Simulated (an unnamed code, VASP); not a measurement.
## Two plane-wave programs on NaCl

File INCAR:

```
ALGO     = Normal         # electronic algorithm
EDIFF    = 1E-6           # SCF threshold, eV
ENCUT    = 500            # plane-wave cutoff, eV
GGA      = PS             # functional
GGA_COMPAT= False        
ISIF     = 2              # what is computed and relaxed
ISMEAR   = 0              # smearing method
LASPH    = True           # aspherical terms in the spheres
LCHARG   = True           # write CHGCAR
LELF     = True           # ELF
LREAL    = False          # projectors in reciprocal space
LVHAR    = True         
LWAVE    = False          # write WAVECAR
NBANDS   = 14             # bands
NELM     = 120            # most SCF steps
PREC     = Accurate       # precision mode
SIGMA    = 0.02           # smearing width, eV
```

KPOINTS

```
k-points
0
Gamma
  8 8 8
```

The input POSCAR:

```
NaCl
1.0
    0.0000000000      2.8018750375      2.8018750375
    2.8018750375      0.0000000000      2.8018750375
    2.8018750375      2.8018750375      0.0000000000
Na Cl
1 1
Direct
    0.0000000000      0.0000000000      0.0000000000
    0.5000000000      0.5000000000      0.5000000000
```

Input for the unnamed code:

```yaml
crystal:
  lattice:
    - [0.0, 2.8018750375, 2.8018750375]
    - [2.8018750375, 0.0, 2.8018750375]
    - [2.8018750375, 2.8018750375, 0.0]
  atoms:
    - { symbol: Na, position: [0.0, 0.0, 0.0] }
    - { symbol: Cl, position: [0.5, 0.5, 0.5] }
basis:
  ecutwfc: 420
kpoints:
  mp_grid: { grid: [8, 8, 8] }
hamiltonian:
  xc: pbesol
scf:
  occupations: { method: gaussian, width: 0.02 }
output:
  forces: true
  stress: true
  eigenvalues: true
  populations: true
```

Alike in both runs: task single point; functional PBEsol; k mesh 8 × 8 × 8; occupations gaussian, width 0.02 eV; no spin polarisation.

```csv
,VASP,unnamed code
version,VASP 6.6.1,unnamed code
potentials or method,"VASP PAW PBE potentials, release 64 (Na_pv, Cl)","scalar-relativistic, plane waves, PAW"
plane-wave cutoff (eV),500,420
valence electrons in the cell,14,16
```

```csv
,VASP,unnamed code,unnamed code less VASP
gap on the k mesh at the Fermi level (eV),5.00,5.01,+0.004
least direct gap on the mesh (eV),5.00,5.01,+0.004
pressure (GPa),0.0,0.0,0.00
```

VASP's potentials were made for PBE, not for PBEsol. With one functional, cell and mesh, what is left measures potentials, basis and numerics. VASP's potentials hold 14 valence electrons a cell and the unnamed code's 16, so a difference there can come from the potentials and not from the codes.

Time and hardware:

- unnamed code: 1.5 s of wall time on 1 thread (processor not recorded), started by `dft run input.yaml --threads 1 --pin off --max-ram 1331MiB --backend cpu --events-out ev --progress --plain --runs-dir out`.

Each run was timed once on a host shared with other jobs, which can slow it. A run may also have computed things that aren't shown. The unnamed code was a development build.
